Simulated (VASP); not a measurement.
# WC (Cmmm) in VASP: single point with PBE

Aim: the single point of WC with PBE.

All numbers are computed with VASP 6.6.1; they aren't measurements. Logs are shortened: lines on timing, memory, paths and dates and some standing lists are left out, and cuts for length are marked.

**1. The cell of the first run**

Symmetry: Cmmm, No. 65, orthorhombic system. Conventional cell: a = 4.319 Å, b = 4.628 Å, c = 3.306 Å, α = 90.00°, β = 90.00°, γ = 90.00°. W (site symmetry mmm) has 4 C at 2.16 to 2.31 Å within 2.9 Å. Within 2.9 Å of C (site symmetry mmm) lie 4 W at 2.16 to 2.31 Å.

The cell was generated, and may not be a known phase.

**2. Single point, PBE**

The input, INCAR:

```
SYSTEM = WC
PREC = Accurate
ENCUT = 600
EDIFF = 1E-6
ISMEAR = 0
SIGMA = 0.1
LREAL = .FALSE.
LASPH = .TRUE.
NELM = 120
ALGO = Normal
ISIF = 2
LWAVE = .FALSE.
LCHARG = .FALSE.
GGA = PE
NBANDS = 16
GGA_COMPAT = .FALSE.
```

The input, KPOINTS:

```
regular mesh
0
G
  6 6 6
  0 0 0
```

The input, POSCAR:

```
WC
1.0
    2.1595358300     -2.3137521400      0.0000000000
    2.1595358300      2.3137521400      0.0000000000
    0.0000000000      0.0000000000      3.3061572300
W C
1 1
Direct
    0.5000000000      0.5000000000      0.5000000000
    0.0000000000      0.0000000000      0.5000000000
```

Potentials or basis: VASP PAW PBE potentials, release 64 (W_sv, C).

Started as:

```bash
> cat potpaw_PBE.64/W_sv/POTCAR potpaw_PBE.64/C/POTCAR > POTCAR
> mpirun -np 1 vasp_std > vasp.out
```

OUTCAR:

```text
SYSTEM = WC
   PREC = Accurate
   ENCUT = 600
   EDIFF = 1E-6
   ISMEAR = 0
   LREAL = .FALSE.
   LASPH = .TRUE.
   NELM = 120
   ISIF = 2
   GGA = PE

 ion  position               nearest neighbor table
   1  0.500  0.500  0.500-   2 2.16   2 2.16   2 2.31   2 2.31
   2  0.000  0.000  0.500-   1 2.16   1 2.16   1 2.31   1 2.31

  LATTYP: Found a base centered orthorhombic cell.
 ALAT       =     4.3190716600
 B/A-ratio  =     1.0714117857
 C/A-ratio  =     0.7654786700

  Lattice vectors:

 A1 = (   2.1595358300,  -2.3137521400,   0.0000000000)
 A2 = (   2.1595358300,   2.3137521400,   0.0000000000)
 A3 = (   0.0000000000,   0.0000000000,   3.3061572300)

Analysis of symmetry for initial positions (statically):
=====================================================================
 Subroutine PRICEL returns:
 Original cell was already a primitive cell.

 Routine SETGRP: Setting up the symmetry group for a
 base centered orthorhombic supercell.

 Subroutine GETGRP returns: Found  8 space group operations
 (whereof  8 operations were pure point group operations)
 out of a pool of  8 trial point group operations.

The static configuration has the point symmetry D_2h.

Analysis of symmetry for dynamics (positions and initial velocities):
=====================================================================
 Subroutine PRICEL returns:
 Original cell was already a primitive cell.

 Routine SETGRP: Setting up the symmetry group for a
 base centered orthorhombic supercell.

 Subroutine GETGRP returns: Found  8 space group operations
 (whereof  8 operations were pure point group operations)
 out of a pool of  8 trial point group operations.

The dynamic configuration has the point symmetry D_2h.

 Subroutine INISYM returns: Found  8 space group operations
 (whereof  8 operations are pure point group operations),
 and found     1 'primitive' translations

----------------------------------------------------------------------------------------

                                     Primitive cell

  volume of cell :      33.0393

  direct lattice vectors                    reciprocal lattice vectors
     2.159535830 -2.313752140  0.000000000     0.231531236 -0.216099206  0.000000000
     2.159535830  2.313752140  0.000000000     0.231531236  0.216099206  0.000000000
     0.000000000  0.000000000  3.306157230     0.000000000  0.000000000  0.302465954

  length of vectors
     3.164971401  3.164971401  3.306157230     0.316710562  0.316710562  0.302465954

[... 81 lines left out ...]
   LREAL  =      F    real-space projection
   EDIFFG = 0.1E-04   stopping-criterion for IOM
   NSW    =      0    number of steps for IOM
   IBRION =     -1    ionic relax: 0-MD 1-quasi-New 2-CG
   NFREE  =      0    steps in history (QN), initial steepest desc. (CG)
   ISIF   =      2    stress and relaxation
   ISYM   =      2    0-nonsym 1-usesym 2-fastsym
   POTIM  = 0.5000    time-step for ionic-motion
   TEBEG  =    0.0;   TEEND  =   0.0 temperature during run
   PSTRESS=    0.0 pullay stress
   NELECT =      18.0000    total number of electrons
   NUPDOWN=      -1.0000    fix difference up-down
   EMIN   =  10.00;   EMAX   =-10.00  energy-range for DOS
   EFERMI =   0.00;   METHOD = LEGACY
   ISMEAR =     0;   SIGMA  =   0.10  broadening in eV -4-tet -1-fermi 0-gaus
   EFERMI_NEDOS =   21; number of points for ismear=-14 and -15
   IALGO  =     38    algorithm
   IMIX   =      4    mixing-type and parameters
     AMIX     =   0.40;   BMIX     =  1.00
     AMIX_MAG =   1.60;   BMIX_MAG =  1.00
  volume/ion in A,a.u.               =      16.52       111.48
  Fermi-wavevector in a.u.,A,eV,Ry     =   1.337074  2.526703 24.324042  1.787767
  Thomas-Fermi vector in A             =   2.465651
   LORBIT       =      0    0 simple, 1 ext, 2 COOP (PROOUT), +10 PAW based schemes
   GGA     = PE    functional components
   LHFCALC =     F    Hartree Fock is set to
   AEXX    =    0.0000 exact exchange contribution
   IVDW    =     0    specifies the selected vdW correction
   LEPSILON=     F    determine dielectric tensor
   LRPA    =     F    only Hartree local field effects (RPA)
 non-spin polarized calculation
 Gauss-broadening in eV      SIGMA  =   0.10
  energy-cutoff  :      600.00
  volume of cell :       33.04
 maximum number of plane-waves:      1122
 NGX is ok and might be reduce to    28

 number of electron      18.0000000 magnetization

 Free energy of the ion-electron system (eV)
  ---------------------------------------------------
  ext. energy  EPLUGINS =         0.00000000
  ---------------------------------------------------
  free energy    TOTEN  =       -19.71128359 eV

  energy without entropy =      -19.69954501  energy(sigma->0) =      -19.70541430

 E-fermi :   5.6647     XC(G=0): -11.1208

 val. band max:        5.6550161022   @ k =   0.1667   0.1667   0.3333
 cond. band min:       5.7080850447   @ k =   0.0000   0.0000   0.3333
 fundamental gap:      0.0530689425
 Fermi energy:         5.6647400686

 k-point     1 :       0.0000    0.0000    0.0000
  band No.  band energies     occupation
      1     -69.1159      2.00000
      2     -33.1899      2.00000
      3     -33.1241      2.00000
      4     -33.0836      2.00000
      5      -6.5437      2.00000
      6       2.6280      2.00000
[... 433 lines left out ...]
      3     -33.2723      2.00000
      4     -33.0817      2.00000
      5      -4.7879      2.00000
      6       1.6357      2.00000
[... 8 lines left out ...]
     15      14.8108      0.00000
     16      15.9268      0.00000

 [... further k-points ...]

------------------------ aborting loop because EDIFF is reached ----------------------------------------

  FORCE on cell =-STRESS in cart. coord.  units (eV):
  Direction    XX          YY          ZZ          XY          YZ          ZX
  --------------------------------------------------------------------------------------
  -------------------------------------------------------------------------------------
  Total       -7.4327380    -11.6087100     -2.9102869      0.0000000      0.0000000      0.0000000
  in kB     -360.4364134   -562.9421887   -141.1287993      0.0000000      0.0000000      0.0000000
  external PRESSURE =    -354.8358005 kB  Pullay stress =       0.0000000 kB

 VOLUME and BASIS-vectors are now :
 -----------------------------------------------------------------------------
  energy-cutoff  :      600.00
  volume of cell :       33.04
      direct lattice vectors                 reciprocal lattice vectors
     2.159535830 -2.313752140  0.000000000     0.231531236 -0.216099206  0.000000000
     2.159535830  2.313752140  0.000000000     0.231531236  0.216099206  0.000000000
     0.000000000  0.000000000  3.306157230     0.000000000  0.000000000  0.302465954

 POSITION                                       TOTAL-FORCE (eV/Angst)
 -----------------------------------------------------------------------------------
      2.15954      0.00000      1.65308         0.000000      0.000000      0.000000
      0.00000      0.00000      1.65308        -0.000000     -0.000000      0.000000
 -----------------------------------------------------------------------------------
    total drift:                                0.000000      0.000000      0.000000

  FREE ENERGIE OF THE ION-ELECTRON SYSTEM (eV)
  ---------------------------------------------------
  free  energy   TOTEN  =       -19.7112835880 eV

  energy  without entropy=      -19.6995450068  energy(sigma->0) =      -19.70541430
```

OSZICAR:

```text
N       E                     dE             d eps       ncg     rms          rms(c)
DAV:   1     0.143786286463E+03    0.14379E+03   -0.11618E+04  1680   0.130E+03
DAV:   2    -0.189453627573E+02   -0.16273E+03   -0.15693E+03  2032   0.350E+02
DAV:   3    -0.235011651898E+02   -0.45558E+01   -0.45068E+01  1920   0.574E+01
DAV:   4    -0.235452188452E+02   -0.44054E-01   -0.44047E-01  2016   0.640E+00
DAV:   5    -0.235457548871E+02   -0.53604E-03   -0.53604E-03  1944   0.694E-01    0.201E+01
DAV:   6    -0.205903843725E+02    0.29554E+01   -0.11878E+01  2048   0.294E+01    0.591E+00
DAV:   7    -0.197792564572E+02    0.81113E+00   -0.27565E+00  1944   0.103E+01    0.419E+00
DAV:   8    -0.197229129047E+02    0.56344E-01   -0.24172E-01  1752   0.409E+00    0.818E-01
DAV:   9    -0.197121899876E+02    0.10723E-01   -0.31234E-02  2024   0.122E+00    0.302E-01
DAV:  10    -0.197113385860E+02    0.85140E-03   -0.21277E-03  1944   0.319E-01    0.157E-01
DAV:  11    -0.197113423905E+02   -0.38044E-05   -0.86659E-04  2096   0.225E-01    0.569E-02
DAV:  12    -0.197112827849E+02    0.59606E-04   -0.94279E-05  1976   0.630E-02    0.122E-02
DAV:  13    -0.197112842133E+02   -0.14284E-05   -0.17980E-05  2056   0.281E-02    0.699E-03
DAV:  14    -0.197112835880E+02    0.62530E-06   -0.65243E-07  1016   0.531E-03
   1 F= -.19711284E+02 E0= -.19705414E+02  d E =-.117386E-01
```

stdout:

```text
POSCAR found type information on POSCAR W C
 POSCAR found :  2 types and       2 ions
 scaLAPACK will be used
 LDA part: xc-table for (Slater+PW92), standard interpolation
 POSCAR, INCAR and KPOINTS ok, starting setup
 FFT: planning ... GRIDC
 FFT: planning ... GRID_SOFT
 FFT: planning ... GRID
 WAVECAR not read
 entering main loop
```

Wall time 53 s (1 thread of Intel Xeon 8481C, shared host); peak memory 0.18 GiB.

What came out:

| Quantity | Value |
| --- | --- |
| Free energy | -19.7113 eV |
| Pressure | -35.5 GPa |
| Band gap on the k mesh | zero (bands 9 and 10 overlap by 1.64 eV) |

Stress tensor (GPa, compression positive):
```
-36.04   0.00   0.00
  0.00 -56.29   0.00
  0.00   0.00 -14.11
```

Caveat: the stress differs along the axes, from -56 to -14 GPa; spin-orbit coupling is left out, which moves the levels of the heavy elements.

The gap in the log of VASP goes by the Fermi energy; the results here count the filled bands.